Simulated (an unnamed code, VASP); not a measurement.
# Two plane-wave programs on TaBi2O5

```xyz
16
Lattice="2.0064 -6.1527 0.0000 2.0064 6.1527 0.0000 0.0000 0.0000 10.8172" Properties=species:S:1:pos:R:3 pbc="T T T"
Ta    2.0064    4.2443    8.1129
Ta    2.0064   -4.2443    2.7043
Bi    2.0064   -4.5111    6.4095
Bi    2.0064   -4.5111    9.8163
Bi    2.0064    4.5111    4.4077
Bi    2.0064    4.5111    1.0009
O     2.0064    5.4645    6.6090
O     2.0064    5.4645    9.6168
O     2.0064    2.7317    9.5944
O     2.0064    2.7317    6.6314
O     2.0064   -5.4645    4.2082
O     2.0064   -5.4645    1.2004
O     2.0064   -2.7317    4.1858
O     2.0064   -2.7317    1.2228
O     2.0064    2.1965    2.7043
O     2.0064   -2.1965    8.1129
```

Alike in both runs: task single point; functional PBE; k mesh 4 × 4 × 2; occupations gaussian, width 0.1 eV; no spin polarisation.

```csv
,VASP,unnamed code
version,VASP 6.6.1,unnamed code
potentials or method,"VASP PAW PBE potentials, release 64 (Ta_pv, Bi_d, O)","scalar-relativistic, plane waves, PAW"
plane-wave cutoff (eV),600,420
valence electrons in the cell,142,146
```

```csv
,VASP,unnamed code,unnamed code less VASP
gap on the k mesh at the Fermi level (eV),none,none,-
pressure (GPa),0.5,0.3,-0.14
"traceless stress, the component that is largest in VASP (GPa)",1.40,1.39,-0.005
rms of the force components (eV/Å),0.175,0.178,+0.0027
```

Atom by atom the forces differ by 0.031 eV/Å (rms over components). A gap of «none» marks a metal or a gap that the smearing closes. With one functional, cell and mesh, what is left measures potentials, basis and numerics. VASP's potentials hold 142 valence electrons a cell and the unnamed code's 146, so a difference there can come from the potentials and not from the codes.

The k mesh is coarse, so the values compare programs but aren't converged. Neither program's run includes spin-orbit coupling.

Time and hardware:

|  | VASP | unnamed code |
| --- | --- | --- |
| wall time | not given | 28 s |
| run on | 1 core | 1 thread |
| processor | virtual AMD Turin | Intel Xeon Platinum 8259CL (Skylake/Cascade Lake) |
| launch command | `mpirun -np 1 vasp_std > vasp.out` | `dft run input.yaml --threads 1 --pin off --max-ram 2560MiB --backend cpu --events-out ev --progress --plain --runs-dir out` |

Each time is that of a single run on a host shared with other jobs, which can slow it. A run may also have computed things that aren't shown. The unnamed code was a development build.
